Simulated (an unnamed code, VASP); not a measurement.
## SiC2: VASP beside the unnamed code

```xyz
6
Lattice="2.6447 0.0000 0.0000 -1.3224 2.2904 0.0000 0.0000 0.0000 13.4790" Properties=species:S:1:pos:R:3 pbc="T T T"
Si    0.0000    1.5269    5.6162
Si    1.3224    0.7635    7.8627
C     0.0000    1.5269   10.1092
C     0.0000    1.5269    1.1232
C     1.3224    0.7635   12.3557
C     1.3224    0.7635    3.3697
```

Alike in both runs: task relaxation of cell and atoms; functional PBE; k mesh 6 × 6 × 2; occupations gaussian, width 0.1 eV; no spin polarisation.

```csv
,VASP,unnamed code
version,VASP 6.6.1,unnamed code
potentials or method,"VASP PAW PBE potentials, release 64 (Si, C_h)","scalar-relativistic, plane waves, PAW"
plane-wave cutoff (eV),1300,420
valence electrons in the cell,24,24
```

VASP gave:

```
gap on the k mesh at the Fermi level, each at its own relaxed structure (eV)  : none
relaxed volume (Å³/atom)                                                      : 12.21
relaxed length of the cell vector where the two differ most in proportion (Å) : 13.593
```

Q: Estimate the unnamed code's values.

A: gap on the k mesh at the Fermi level, each at its own relaxed structure (eV): none; relaxed volume (Å³/atom): 8.91; relaxed length of the cell vector where the two differ most in proportion (Å): 7.630.

A gap of «none» marks a metal or a gap that the smearing closes. One of these differences is far larger than is usual between the two programs; its cause wasn't traced.

The k mesh is coarse, so the values compare programs but aren't converged.

Cost of the runs:

|  | VASP | unnamed code |
| --- | --- | --- |
| wall time | not given | 127 s |
| run on | 1 core | 1 thread |
| processor | Intel Xeon Platinum 8488C (Sapphire Rapids) | Intel Xeon at 2.5 GHz (Skylake/Cascade Lake) |
| launch command | `mpirun -np 1 vasp_std > vasp.out` | `dft run input.yaml --threads 1 --pin off --max-ram 2560MiB --backend cpu --events-out ev --progress --plain --runs-dir out` |

Each run was timed once on a shared host, so it is rough. The unnamed code's time covers its whole relaxation, of 28 steps. The unnamed code was a development build.
